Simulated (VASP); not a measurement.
## BiTe: single point with BLYP

BiTe:

```
Bi Te
1.0
     2.63050    1.51872    3.60181
    -2.63050    1.51872    3.60181
     0.00000   -3.03744    3.60181
Bi Te
1 1
Direct
  0.50000 0.50000 0.50000
  0.00000 0.00000 0.00000
```

```yaml
Program: VASP 6.6.1
Task: single point
Functional: BLYP
Potentials_or_basis: VASP PAW PBE potentials, release 64 (Bi_d, Te)
Cutoff: 500 eV
k_mesh: 6 × 6 × 6
Occupations: gaussian, width 0.1 eV
Spin: no spin polarisation
Dipole_correction: no
Further_INCAR_settings: ALGO = Normal; EDIFF = 1e-06; NBANDS = 18
```

The pressure is -4.3 GPa. The band gap on the k mesh is zero (an odd number of electrons rules out a gap without spin polarisation).

Stress tensor (GPa, compression positive):
```
-5.01  0.00  0.00
 0.00 -5.01  0.00
 0.00  0.00 -2.82
```

Levels at points of the mesh, in eV from the Fermi level:
```
           k point  band 6  band 7  band 8  band 9  band 10  band 11  band 12  band 13  band 14  band 15
(0.00, 0.00, 0.00)  -12.06   -8.99   -2.19   -2.19    -1.24     1.30     1.85     1.85     4.79     4.79
(0.50, 0.00, 0.00)  -10.76  -10.70   -1.50   -1.37    -0.95    -0.73    -0.30     0.18     6.86     6.90
(0.50, 0.50, 0.00)  -10.97   -9.96   -4.02   -3.27    -2.42     2.11     2.53     3.07     3.50     7.53
(0.50, 0.50, 0.50)  -10.56  -10.53   -1.75   -1.69    -1.69    -1.09    -0.75    -0.75     7.58     7.95
```

Run time: 33 s on 1 thread of Intel Xeon 8481C, with other jobs on the host, peak memory 0.23 GiB.

Caveat: the cell stands under tension; the PAW data sets were made with another functional, which shifts forces and pressure a little; spin-orbit coupling is left out, which moves the levels of the heavy elements; an odd number of electrons without spin polarisation forces a metal; a magnetic or distorted state may lie lower.
